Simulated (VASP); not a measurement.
# Sr (P6_3/mmc) in VASP: notebook

Sr is run at these levels: PBE; tasks: single point.

Everything below comes from runs of VASP 6.6.1. Logs are shortened: lines on timing, memory, paths and dates and some standing lists are left out, and cuts for length are marked.

**1. The cell of the first run**

It takes space group P6_3/mmc (No. 194, hexagonal). Conventional cell: a = 4.270 Å, b = 4.270 Å, c = 13.973 Å, α = 90.00°, β = 90.00°, γ = 120.00°. Sr (site symmetry -3m) has 12 Sr at 4.27 to 4.28 Å within 5.6 Å. Within 5.6 Å of Sr (site symmetry -6m2) lie 12 Sr at 4.27 to 4.28 Å.

This isn't the form of Sr at room conditions, which is fcc.

**2. Single point, PBE**

Contents of INCAR:

```
ALGO = Normal ; EDIFF = 1E-6
ENCUT = 520 ; GGA = PE
ISIF = 2 ; ISMEAR = -1
LASPH = T ; LCHARG = T
LELF = T ; LREAL = F
LVHAR = T ; LWAVE = F
NBANDS = 28 ; NELM = 100
PREC = Accurate ; SIGMA = 0.1
```

Contents of KPOINTS:

```
k-points
0
Gamma
  9 9 3
```

Contents of POSCAR:

```
Sr
1.0
    4.2696563184      0.0000000000      0.0000000000
   -2.1348281592      3.6976308372      0.0000000000
    0.0000000000      0.0000000000     13.9730561010
Sr
4
Direct
    0.0000000000      0.0000000000      0.0000000000
    1.0000000000      1.0000000000      0.5000000000
    0.3333333333      0.6666666667      0.2500000000
    0.6666666667      0.3333333333      0.7500000000
```

Potentials or basis: VASP PAW PBE potentials, release 64 (Sr_sv).

Launch:

```sh
cat potpaw_PBE.64/Sr_sv/POTCAR > POTCAR
mpirun -np 1 vasp_std > vasp.out
```

OUTCAR:

```text
EDIFF = 1E-6
   ENCUT = 520
   GGA = PE
   ISIF = 2
   ISMEAR = -1
   LASPH = T
   LREAL = F
   NELM = 100
   PREC = Accurate

 ion  position               nearest neighbor table
   1  0.000  0.000  0.000-   3 4.28   4 4.28   4 4.28   3 4.28   4 4.28   3 4.28
   2  0.000  0.000  0.500-   3 4.28   4 4.28   4 4.28   3 4.28   4 4.28   3 4.28
   3  0.333  0.667  0.250-   1 4.28   2 4.28   1 4.28   2 4.28   1 4.28   2 4.28
   4  0.667  0.333  0.750-   1 4.28   2 4.28   1 4.28   2 4.28   1 4.28   2 4.28

  LATTYP: Found a hexagonal cell.
 ALAT       =     4.2696563184
 C/A-ratio  =     3.2726418847

  Lattice vectors:

 A1 = (   4.2696563184,   0.0000000000,   0.0000000000)
 A2 = (  -2.1348281592,   3.6976308372,   0.0000000000)
 A3 = (   0.0000000000,   0.0000000000,  13.9730561010)

Analysis of symmetry for initial positions (statically):
=====================================================================
 Subroutine PRICEL returns:
 Original cell was already a primitive cell.

 Routine SETGRP: Setting up the symmetry group for a
 hexagonal supercell.

 Subroutine GETGRP returns: Found 24 space group operations
 (whereof 12 operations were pure point group operations)
 out of a pool of 24 trial point group operations.

The static configuration has the point symmetry D_3d.
 The point group associated with its full space group is D_6h.

Analysis of symmetry for dynamics (positions and initial velocities):
=====================================================================
 Subroutine PRICEL returns:
 Original cell was already a primitive cell.

 Routine SETGRP: Setting up the symmetry group for a
 hexagonal supercell.

 Subroutine GETGRP returns: Found 24 space group operations
 (whereof 12 operations were pure point group operations)
 out of a pool of 24 trial point group operations.

The dynamic configuration has the point symmetry D_3d.
 The point group associated with its full space group is D_6h.

 Subroutine INISYM returns: Found 24 space group operations
 (whereof 12 operations are pure point group operations),
 and found     1 'primitive' translations

[... 91 lines left out ...]
   ISPIN  =      1    spin polarized calculation?
   LNONCOLLINEAR =      F non collinear calculations
   LSORBIT =      F    spin-orbit coupling
   LASPH  =      T    aspherical Exc in radial PAW
   ENCUT  =  520.0 eV  38.22 Ry    6.18 a.u.   7.94  7.94 25.98*2*pi/ulx,y,z
   NELM   =    100;   NELMIN=  2; NELMDL= -5     # of ELM steps
   EDIFF  = 0.1E-05   stopping-criterion for ELM
   LREAL  =      F    real-space projection
   EDIFFG = 0.1E-04   stopping-criterion for IOM
   NSW    =      0    number of steps for IOM
   IBRION =     -1    ionic relax: 0-MD 1-quasi-New 2-CG
   NFREE  =      0    steps in history (QN), initial steepest desc. (CG)
   ISIF   =      2    stress and relaxation
   ISYM   =      2    0-nonsym 1-usesym 2-fastsym
   POTIM  = 0.5000    time-step for ionic-motion
   TEBEG  =    0.0;   TEEND  =   0.0 temperature during run
   PSTRESS=    0.0 pullay stress
   NELECT =      40.0000    total number of electrons
   NUPDOWN=      -1.0000    fix difference up-down
   EMIN   =  10.00;   EMAX   =-10.00  energy-range for DOS
   EFERMI =   0.00;   METHOD = LEGACY
   ISMEAR =    -1;   SIGMA  =   0.10  broadening in eV -4-tet -1-fermi 0-gaus
   EFERMI_NEDOS =   21; number of points for ismear=-14 and -15
   IALGO  =     38    algorithm
   IMIX   =      4    mixing-type and parameters
     AMIX     =   0.40;   BMIX     =  1.00
     AMIX_MAG =   1.60;   BMIX_MAG =  1.00
  volume/ion in A,a.u.               =      55.15       372.17
  Fermi-wavevector in a.u.,A,eV,Ry     =   0.926600  1.751020 11.681788  0.858587
  Thomas-Fermi vector in A             =   2.052580
   LORBIT       =      0    0 simple, 1 ext, 2 COOP (PROOUT), +10 PAW based schemes
   GGA     = PE    functional components
   LHFCALC =     F    Hartree Fock is set to
   AEXX    =    0.0000 exact exchange contribution
   IVDW    =     0    specifies the selected vdW correction
   LEPSILON=     F    determine dielectric tensor
   LRPA    =     F    only Hartree local field effects (RPA)
 non-spin polarized calculation
  energy-cutoff  :      520.00
  volume of cell :      220.60
 maximum number of plane-waves:      5970
 NGX is ok and might be reduce to    32

 number of electron      40.0000000 magnetization

 Free energy of the ion-electron system (eV)
  ---------------------------------------------------
  ext. energy  EPLUGINS =         0.00000000
  ---------------------------------------------------
  free energy    TOTEN  =        -6.62818021 eV

  energy without entropy =       -6.44331241  energy(sigma->0) =       -6.53574631

 E-fermi :   1.5570     XC(G=0):  -7.3412

 val. band max:        1.5343921878   @ k =   0.2222   0.1111   0.0000
 cond. band min:       1.5833841908   @ k =   0.2222   0.0000   0.0000
 fundamental gap:      0.0489920029
 Fermi energy:         1.5569776194

 k-point     1 :       0.0000    0.0000    0.0000
  band No.  band energies     occupation
      1     -35.0431      2.00000
      2     -35.0364      2.00000
      3     -35.0361      2.00000
      4     -35.0295      2.00000
      5     -17.1229      2.00000
      6     -17.0291      2.00000
[... 733 lines left out ...]
     27       2.4475      0.00027
     28       2.7260      0.00002

------------------------ aborting loop because EDIFF is reached ----------------------------------------

  FORCE on cell =-STRESS in cart. coord.  units (eV):
  Direction    XX          YY          ZZ          XY          YZ          ZX
  --------------------------------------------------------------------------------------
  -------------------------------------------------------------------------------------
  Total        0.0128623      0.0128623      0.0160778      0.0000000     -0.0000000      0.0000000
  in kB        0.0934162      0.0934162      0.1167697      0.0000000     -0.0000000      0.0000000
  external PRESSURE =       0.1012007 kB  Pullay stress =       0.0000000 kB

 VOLUME and BASIS-vectors are now :
 -----------------------------------------------------------------------------
  energy-cutoff  :      520.00
  volume of cell :      220.60
      direct lattice vectors                 reciprocal lattice vectors
     4.269656318  0.000000000  0.000000000     0.234210889  0.135221720  0.000000000
    -2.134828159  3.697630837  0.000000000     0.000000000  0.270443439  0.000000000
     0.000000000  0.000000000 13.973056101     0.000000000  0.000000000  0.071566305

 POSITION                                       TOTAL-FORCE (eV/Angst)
 -----------------------------------------------------------------------------------
      0.00000      0.00000      0.00000        -0.000000      0.000000     -0.000000
      0.00000      0.00000      6.98653        -0.000000      0.000000     -0.000000
     -0.00000      2.46509      3.49326         0.000000     -0.000000     -0.000000
      2.13483      1.23254     10.47979        -0.000000      0.000000      0.000000
 -----------------------------------------------------------------------------------
    total drift:                               -0.000000      0.000000      0.000000

  FREE ENERGIE OF THE ION-ELECTRON SYSTEM (eV)
  ---------------------------------------------------
  free  energy   TOTEN  =        -6.6281802122 eV

  energy  without entropy=       -6.4433124136  energy(sigma->0) =       -6.53574631
```

It took 2.4 min on 1 thread of Oxide Virtual Turin-like, shared host; peak memory 0.34 GiB.

Results:

| Item | Value |
| --- | --- |
| Free energy | -6.6282 eV |
| Pressure | 0.0 GPa |
| Band gap on the k mesh | zero (bands 20 and 21 overlap by 0.16 eV) |

**3. Single point, PBE (48.53 Å³/atom)**

This run uses another cell than the first one, of 48.53 Å³/atom.

Contents of INCAR:

```
PREC     = Accurate       # precision mode
ENCUT    = 520            # plane-wave cutoff, eV
EDIFF    = 1E-6           # SCF threshold, eV
ISMEAR   = -1             # smearing method
SIGMA    = 0.1            # smearing width, eV
LREAL    = F              # projectors in reciprocal space
LASPH    = T              # aspherical terms in the spheres
NELM     = 60             # most SCF steps
ALGO     = Normal         # electronic algorithm
ISIF     = 2              # what is computed and relaxed
LWAVE    = F              # write WAVECAR
LCHARG   = T              # write CHGCAR
GGA      = PE             # functional
LELF     = T              # ELF
LVHAR    = T            
NBANDS   = 28             # bands
```

Contents of KPOINTS:

```
Automatic mesh
0
Gamma
  11 11 3
```

Contents of POSCAR:

```
Sr
1.0
    4.0915432134      0.0000000000      0.0000000000
   -2.0457716067      3.5433803635      0.0000000000
    0.0000000000      0.0000000000     13.3901556932
Sr
4
Direct
    0.0000000000      0.0000000000      0.0000000000
    1.0000000000      1.0000000000      0.5000000000
    0.3333333333      0.6666666667      0.2500000000
    0.6666666667      0.3333333333      0.7500000000
```

Potentials or basis: VASP PAW PBE potentials, release 64 (Sr_sv).

Launch:

```sh
cat potpaw_PBE.64/Sr_sv/POTCAR > POTCAR
mpirun -np 1 vasp_std > vasp.out
```

Run time: 3.4 min. Hardware: 1 thread of Oxide Virtual Turin-like, shared host; peak memory 0.31 GiB.

It converged, with:

- Free energy: -6.4898 eV
- Pressure: 1.8 GPa
- Band gap on the k mesh: zero (bands 20 and 21 overlap by 0.06 eV)

Levels at points of the mesh, in eV from the Fermi level:
| k point | band 17 | band 18 | band 19 | band 20 | band 21 | band 22 | band 23 | band 24 |
| --- | --- | --- | --- | --- | --- | --- | --- | --- |
| (0.00, 0.00, 0.00) | -3.82 | -2.77 | -2.77 | -1.18 | 0.25 | 1.32 | 1.34 | 2.34 |

**4. Single point, PBE (50.74 Å³/atom)**

This run uses another cell than the first one, of 50.74 Å³/atom.

Contents of INCAR:

```
SYSTEM = Sr
PREC = Accurate
ENCUT = 520
EDIFF = 1E-6
ISMEAR = -1
SIGMA = 0.1
LREAL = .FALSE.
LASPH = .TRUE.
NELM = 60
ALGO = Normal
ISIF = 2
LWAVE = .FALSE.
LCHARG = .FALSE.
GGA = PE
NBANDS = 28
```

Contents of KPOINTS:

```
regular mesh
0
G
  11 11 3
  0 0 0
```

Contents of POSCAR:

```
Sr
1.0
    4.1526200271      0.0000000000      0.0000000000
   -2.0763100135      3.5962744357      0.0000000000
    0.0000000000      0.0000000000     13.5900382319
Sr
4
Direct
    0.0000000000      0.0000000000      0.0000000000
    1.0000000000      1.0000000000      0.5000000000
    0.3333333333      0.6666666667      0.2500000000
    0.6666666667      0.3333333333      0.7500000000
```

Launch:

```sh
cat potpaw_PBE.64/Sr_sv/POTCAR > POTCAR
mpirun -np 1 vasp_std > vasp.out
```

It took 3.1 min on 1 thread of Oxide Virtual Turin-like, shared host; peak memory 0.34 GiB.

It converged, with:

* Free energy: -6.5715 eV
* Pressure: 1.1 GPa
* Band gap on the k mesh: zero (bands 20 and 21 overlap by 0.09 eV)

Levels at points of the mesh, in eV from the Fermi level:
```csv
k point,band 18,band 19,band 20,band 21,band 22,band 23
"(0.00, 0.00, 0.00)",-2.75,-2.75,-1.16,0.18,1.30,1.32
```

**5. Single point, PBE (52.94 Å³/atom)**

This run uses another cell than the first one, of 52.94 Å³/atom.

Contents of INCAR:

```
ALGO = Normal ; EDIFF = 1E-7
ENCUT = 520 ; GGA = PE
ISIF = 2 ; ISMEAR = -1
LASPH = True ; LCHARG = False
LREAL = False ; LWAVE = False
NBANDS = 28 ; NELM = 80
PREC = Accurate ; SIGMA = 0.1
```

Contents of KPOINTS:

```
k-points
0
Gamma
  11 11 3
```

Contents of POSCAR:

```
Sr
1.0
    4.2119511863      0.0000000000      0.0000000000
   -2.1059755931      3.6476567268      0.0000000000
    0.0000000000      0.0000000000     13.7842078686
Sr
4
Direct
    0.0000000000      0.0000000000      0.0000000000
    1.0000000000      1.0000000000      0.5000000000
    0.3333333333      0.6666666667      0.2500000000
    0.6666666667      0.3333333333      0.7500000000
```

Launch:

```sh
cat potpaw_PBE.64/Sr_sv/POTCAR > POTCAR
mpirun -np 1 vasp_std > vasp.out
```

Run time: 3.5 min. Hardware: 1 thread of Oxide Virtual Turin-like, shared host; peak memory 0.36 GiB.

It converged, with:

| Quantity | Value |
| --- | --- |
| Free energy | -6.6169 eV |
| Pressure | 0.5 GPa |
| Band gap on the k mesh | zero (bands 20 and 21 overlap by 0.11 eV) |

Levels at points of the mesh, in eV from the Fermi level:
| k point | band 18 | band 19 | band 20 | band 21 | band 22 | band 23 |
| --- | --- | --- | --- | --- | --- | --- |
| (0.00, 0.00, 0.00) | -2.72 | -2.72 | -1.13 | 0.12 | 1.29 | 1.31 |

**6. The runs side by side**

| cell | k mesh | gap on the mesh (eV) | pressure (GPa) |
| --- | --- | --- | --- |
| a = 4.270, b = 4.270, c = 13.973 Å, angles 90.0, 90.0, 120.0°, 4 atoms | 9 × 9 × 3 | none | 0.0 |
| a = 4.092, b = 4.092, c = 13.390 Å, angles 90.0, 90.0, 120.0°, 4 atoms | 11 × 11 × 3 | none | 1.8 |
| a = 4.153, b = 4.153, c = 13.590 Å, angles 90.0, 90.0, 120.0°, 4 atoms | 11 × 11 × 3 | none | 1.1 |
| a = 4.212, b = 4.212, c = 13.784 Å, angles 90.0, 90.0, 120.0°, 4 atoms | 11 × 11 × 3 | none | 0.5 |

Alike in all rows: task single point; level PBE; potentials or basis VASP PAW PBE potentials, release 64 (Sr_sv); no spin polarisation; cutoff (eV) 520; smearing fermi-dirac 0.1 eV.

Total energies depend on the potentials used, so only differences within one code and one set of settings carry meaning.

The gap in the log of VASP goes by the Fermi energy; the results here count the filled bands.